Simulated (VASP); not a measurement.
Wanted: the native input for a VASP 6.6.1 run.

```yaml
Task: single point
Functional: PBEsol
Potentials_or_basis: VASP PAW PBE potentials, release 64 (Ag, Br)
Cutoff: 520 eV
k_mesh: 2 × 3 × 1
Occupations: gaussian, width 0.1 eV
Spin: no spin polarisation
Dipole_correction: no
Further_INCAR_settings: LREAL = Auto; ALGO = Normal; EDIFF = 1e-07; NBANDS = 106
```

The structure of Ag16Br lies in POSCAR:

```
Ag16Br
1.0
    8.1800000000      0.0000000000      0.0000000000
    0.0000000000      5.7841330000      0.0000000000
    0.0000000000      0.0000000000     16.3381000000
Ag Br
16 1
Direct
    0.2500000000      0.2499999568      0.0612066275
    0.7500000000      0.2499999568      0.0612066275
    0.2500000000      0.7500000432      0.0612066275
    0.7500000000      0.7500000432      0.0612066275
    0.0037377751     -0.0004865033      0.1396011776
    0.4962635697     -0.0004863304      0.1396034423
    0.0037024450      0.5006110682      0.1396465929
    0.4962988998      0.5006108954      0.1396486740
    0.2500041565      0.2500378190      0.2404414834
    0.7500002445      0.2498094356      0.2297412796
    0.2500001222      0.7496416490      0.2370735275
    0.7500035452      0.7502225485      0.2263754659
   -0.0050259169     -0.0000950877      0.3123339311
    0.5050288509     -0.0000954335      0.3123361958
   -0.0051311736      0.4995626829      0.3125354845
    0.5051330073      0.4995606083      0.3125373819
    0.7499632029      0.7446035560      0.4087560977
```

These files were run (other wordings do the same):

INCAR

```
PREC = Accurate
ENCUT = 520
EDIFF = 1E-7
ISMEAR = 0
SIGMA = 0.1
LREAL = Auto
LASPH = True
NELM = 80
ALGO = Normal
ISIF = 2
LWAVE = False
LCHARG = True
GGA = PS
LELF = True
LVHAR = True
NBANDS = 106
```

KPOINTS

```
regular mesh
0
Gamma
  2 3 1
```

Potentials or basis: VASP PAW PBE potentials, release 64 (Ag, Br).

Command:

```sh
$ cat potpaw_PBE.64/Ag/POTCAR potpaw_PBE.64/Br/POTCAR > POTCAR
$ mpirun -np 1 vasp_std > vasp.out
```

It gave:

```json
{"Largest force": "0.079 eV/Å", "Band gap on the k mesh": "zero (an odd number of electrons rules out a gap without spin polarisation)"}
```

Caveat: the k points lie up to 0.38 Å⁻¹ apart, too coarse for converged energies and pressures of a metal; there is no dipole correction, which matters where the two faces differ; the PAW data sets were made with another functional, which shifts forces and pressure a little.

Run time: 13 min on 1 thread of Intel Xeon 8481C, with other jobs on the host, peak memory 0.84 GiB.
